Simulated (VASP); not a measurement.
# LiNbO3 (C2/m) in VASP: notebook, part 2 of 2

VASP 6.6.1. Earlier steps stand in the parts before.

**3. Single point, LDA**

INCAR reads:

```
ALGO = Normal
EDIFF = 1E-6
ENCUT = 520
GGA = CA
ISIF = 2
ISMEAR = 0
LASPH = T
LCHARG = T
LELF = T
LREAL = F
LVHAR = T
LWAVE = F
NBANDS = 45
NELM = 80
PREC = Accurate
SIGMA = 0.05
```

KPOINTS reads:

```
k-points
0
Gamma
  6 6 6
```

POSCAR reads:

```
LiNbO3
1.0
    2.4855520907     -4.7687164826      0.0208351206
    2.4855520907      4.7687164826      0.0208351206
   -1.1394412121      0.0000000000      4.7957515095
Li Nb O
2 2 6
Direct
    0.3414440969      0.6585559031      0.5000000000
    0.6585559031      0.3414440969      0.5000000000
    0.1564328663      0.8435671337      0.0000000000
    0.8435671337      0.1564328663      0.0000000000
    0.7933406175      0.7933406175      0.7915048163
    0.2066593825      0.2066593825      0.2084951837
    0.0377380897      0.4501350482      0.7597546096
    0.5498649518      0.9622619103      0.2402453904
    0.9622619103      0.5498649518      0.2402453904
    0.4501350482      0.0377380897      0.7597546096
```

Potentials or basis: VASP PAW LDA potentials, release 64 (Li_sv, Nb_sv, O).

Launch:

```sh
$ cat potpaw_LDA.64/Li_sv/POTCAR potpaw_LDA.64/Nb_sv/POTCAR potpaw_LDA.64/O/POTCAR > POTCAR
$ mpirun -np 1 vasp_std > vasp.out
```

OUTCAR:

```text
EDIFF = 1E-6
   ENCUT = 520
   GGA = CA
   ISIF = 2
   ISMEAR = 0
   LASPH = T
   LREAL = F
   NELM = 80
   PREC = Accurate

 ion  position               nearest neighbor table
   1  0.341  0.659  0.500-   9 2.02  10 2.02   7 2.05   8 2.05
   2  0.659  0.341  0.500-   7 2.02   8 2.02   9 2.05  10 2.05
   3  0.156  0.844  0.000-   9 1.93  10 1.93   5 1.97   6 1.97   7 2.02   8 2.02   4 2.98
   4  0.844  0.156  0.000-   7 1.93   8 1.93   5 1.97   6 1.97   9 2.02  10 2.02   3 2.98
   5  0.793  0.793  0.792-   3 1.97   4 1.97
   6  0.207  0.207  0.208-   3 1.97   4 1.97
   7  0.038  0.450  0.760-   4 1.93   3 2.02   2 2.02   1 2.05
   8  0.550  0.962  0.240-   4 1.93   3 2.02   2 2.02   1 2.05
   9  0.962  0.550  0.240-   3 1.93   4 2.02   1 2.02   2 2.05
  10  0.450  0.038  0.760-   3 1.93   4 2.02   1 2.02   2 2.05

  LATTYP: Found a base centered monoclinic cell.
 ALAT       =     4.9712788286
 B/A-ratio  =     1.9185069464
 C/A-ratio  =     0.9915467573
 COS(beta)  =    -0.2229955959

  Lattice vectors:

 A1 = (   2.4855520907,  -4.7687164826,   0.0208351206)
 A2 = (   2.4855520907,   4.7687164826,   0.0208351206)
 A3 = (  -1.1394412121,   0.0000000000,   4.7957515095)

Analysis of symmetry for initial positions (statically):
=====================================================================
 Subroutine PRICEL returns:
 Original cell was already a primitive cell.

 Routine SETGRP: Setting up the symmetry group for a
 base centered monoclinic supercell.

 Subroutine GETGRP returns: Found  4 space group operations
 (whereof  4 operations were pure point group operations)
 out of a pool of  4 trial point group operations.

The static configuration has the point symmetry C_2h.

Analysis of symmetry for dynamics (positions and initial velocities):
=====================================================================
 Subroutine PRICEL returns:
[... 150 lines left out ...]
   GGA     = CA    functional components
   LHFCALC =     F    Hartree Fock is set to
   AEXX    =    0.0000 exact exchange contribution
   IVDW    =     0    specifies the selected vdW correction
   LEPSILON=     F    determine dielectric tensor
   LRPA    =     F    only Hartree local field effects (RPA)
 non-spin polarized calculation
 Gauss-broadening in eV      SIGMA  =   0.05
  energy-cutoff  :      520.00
  volume of cell :      113.91
 maximum number of plane-waves:      3082
   NGX = 19   NGY = 19   NGZ = 19

 number of electron      68.0000009 magnetization

 Free energy of the ion-electron system (eV)
  ---------------------------------------------------
  ext. energy  EPLUGINS =         0.00000000
  ---------------------------------------------------
  free energy    TOTEN  =       -86.90870312 eV

  energy without entropy =      -86.90870312  energy(sigma->0) =      -86.90870312

 E-fermi :   2.9575     XC(G=0): -10.7696

 val. band max:        2.6309423209   @ k =   0.5000   0.3333   0.0000
 cond. band min:       6.1593031852   @ k =   0.5000   0.5000   0.0000
 fundamental gap:      3.5283608643
 Fermi energy:         2.9574562205

 k-point     1 :       0.0000    0.0000    0.0000
  band No.  band energies     occupation
      1     -51.3663      2.00000
      2     -51.2600      2.00000
      3     -38.8563      2.00000
      4     -38.8407      2.00000
      5     -28.1668      2.00000
      6     -28.0198      2.00000
[... 1141 lines left out ...]
     44      11.3752      0.00000
     45      11.8297      0.00000

 [... further k-points ...]

------------------------ aborting loop because EDIFF is reached ----------------------------------------

  FORCE on cell =-STRESS in cart. coord.  units (eV):
  Direction    XX          YY          ZZ          XY          YZ          ZX
  --------------------------------------------------------------------------------------
  -------------------------------------------------------------------------------------
  Total        0.1825761      0.1560315      0.1078087      0.0000000      0.0000000     -0.0192727
  in kB        2.5679076      2.1945616      1.5163145      0.0000000      0.0000000     -0.2710678
  external PRESSURE =       2.0929279 kB  Pullay stress =       0.0000000 kB

 VOLUME and BASIS-vectors are now :
 -----------------------------------------------------------------------------
  energy-cutoff  :      520.00
  volume of cell :      113.91
      direct lattice vectors                 reciprocal lattice vectors
     2.485552091 -4.768716483  0.020835121     0.200762707 -0.104850016  0.047699991
     2.485552091  4.768716483  0.020835121     0.200762707  0.104850016  0.047699991
    -1.139441212  0.000000000  4.795751509    -0.001744425  0.000000000  0.208103428

 POSITION                                       TOTAL-FORCE (eV/Angst)
 -----------------------------------------------------------------------------------
      1.91583      1.51222      2.41871        -0.000000     -0.009762      0.000000
      1.91583     -1.51222      2.41871        -0.000000      0.009762     -0.000000
      2.48555      3.27675      0.02084        -0.000000      0.005767      0.000000
      2.48555     -3.27675      0.02084        -0.000000     -0.005767     -0.000000
      3.04191      0.00000      3.82892        -0.026711      0.000000     -0.029852
      0.78976      0.00000      1.00850         0.026711      0.000000      0.029852
      0.34694      1.96660      3.65376         0.022602     -0.009741     -0.023749
      3.48472      1.96660      1.18366        -0.022602     -0.009741      0.023749
      3.48472     -1.96660      1.18366        -0.022602      0.009741      0.023749
      0.34694     -1.96660      3.65376         0.022602      0.009741     -0.023749
 -----------------------------------------------------------------------------------
    total drift:                                0.000000     -0.000000     -0.000000

  FREE ENERGIE OF THE ION-ELECTRON SYSTEM (eV)
  ---------------------------------------------------
  free  energy   TOTEN  =       -86.9087031186 eV

  energy  without entropy=      -86.9087031186  energy(sigma->0) =      -86.90870312
```

stdout:

```text
POSCAR found type information on POSCAR LiNbO
 POSCAR found :  3 types and      10 ions
 scaLAPACK will be used
 LDA part: xc-table for (Slater(with rela. corr.)+CA(PZ))
 , standard interpolation
 POSCAR, INCAR and KPOINTS ok, starting setup
 FFT: planning ... GRIDC
 FFT: planning ... GRID_SOFT
 FFT: planning ... GRID
 WAVECAR not read
 entering main loop
```

Run time: 15 min. Hardware: 1 thread of Oxide Virtual Turin-like, shared host; peak memory 0.34 GiB.

Results:

- Free energy: -86.9087 eV
- Largest force: 0.040 eV/Å
- Band gap on the k mesh: 3.53 eV, indirect (least direct gap 3.55 eV)

Forces on the atoms (eV/Å):
```
Li   0.000 -0.010  0.000
Li   0.000  0.010  0.000
Nb   0.000  0.006  0.000
Nb   0.000 -0.006  0.000
O   -0.027  0.000 -0.030
O    0.027  0.000  0.030
O    0.023 -0.010 -0.024
O   -0.023 -0.010  0.024
O   -0.023  0.010  0.024
O    0.023  0.010 -0.024
```

Caveat: the cutoff is under 1.25 times the usual one of these potentials, so pressure, stress and relaxed cells hold a basis-set (Pulay) error. A k mesh can miss the band edges.
